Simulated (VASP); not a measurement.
Set up this calculation in VASP 6.6.1, as the native input.

```
Task                   : single point
Functional             : r2SCAN
Potentials or basis    : VASP PAW PBE potentials, release 64 (Tl_d, Ti_sv)
Cutoff                 : 550 eV
k mesh                 : 6 × 6 × 6
Occupations            : methfessel-paxton, width 0.0519 eV
Spin                   : no spin polarisation
Dipole correction      : no
Further INCAR settings : ALGO = Normal; EDIFF = 1e-06; NBANDS = 20
```

Crystal: TiTl.

```xyz
2
Lattice="0.0000 2.8134 2.8134 2.8134 0.0000 2.8134 2.8134 2.8134 0.0000" Properties=species:S:1:pos:R:3 pbc="T T T"
Tl    0.0000    0.0000    0.0000
Ti    2.8134    2.8134    2.8134
```

The input as run:

POSCAR

```
TiTl
1.0
    0.0000000000      2.8133747164      2.8133747164
    2.8133747164      0.0000000000      2.8133747164
    2.8133747164      2.8133747164      0.0000000000
Tl Ti
1 1
Direct
    0.0000000000      0.0000000000      0.0000000000
    0.5000000000      0.5000000000      0.5000000000
```

INCAR.step1

```
SYSTEM = TiTl
PREC = Accurate ; ENCUT = 550
ISMEAR = 1 ; SIGMA = 0.0519
LREAL = .FALSE. ; LASPH = .TRUE.
NELM = 120 ; NBANDS = 20
GGA = PE ; ALGO = Normal
EDIFF = 1E-5 ; LWAVE = .TRUE.
LCHARG = .FALSE. ; GGA_COMPAT = .FALSE.
```

INCAR.step2

```
SYSTEM = TiTl
PREC = Accurate ; ENCUT = 550
EDIFF = 1E-6 ; ISMEAR = 1
SIGMA = 0.0519 ; LREAL = .FALSE.
LASPH = .TRUE. ; NELM = 120
ALGO = Normal ; ISIF = 2
LWAVE = .FALSE. ; LCHARG = .FALSE.
METAGGA = R2SCAN ; LMIXTAU = .TRUE.
NBANDS = 20 ; ISTART = 1
GGA_COMPAT = .FALSE.
```

KPOINTS

```
regular mesh
0
G
  6 6 6
  0 0 0
```

Potentials or basis: VASP PAW PBE potentials, release 64 (Tl_d, Ti_sv).

Run with:

```bash
$ cat potpaw_PBE.64/Tl_d/POTCAR potpaw_PBE.64/Ti_sv/POTCAR > POTCAR
$ cp INCAR.step1 INCAR
$ mpirun -np 1 vasp_std > vasp.out
$ cp INCAR.step2 INCAR
$ mpirun -np 1 vasp_std > vasp.out
```

It gave:

```
Pressure               : 0.1 GPa
Band gap on the k mesh : zero (an odd number of electrons rules out a gap without spin polarisation)
```

Caveat: the PAW data sets were made with another functional, which shifts forces and pressure a little; spin-orbit coupling is left out, which moves the levels of the heavy elements.

Run time: 67 s on 1 thread of Intel Xeon 8481C, on a shared host, peak memory 0.18 GiB.
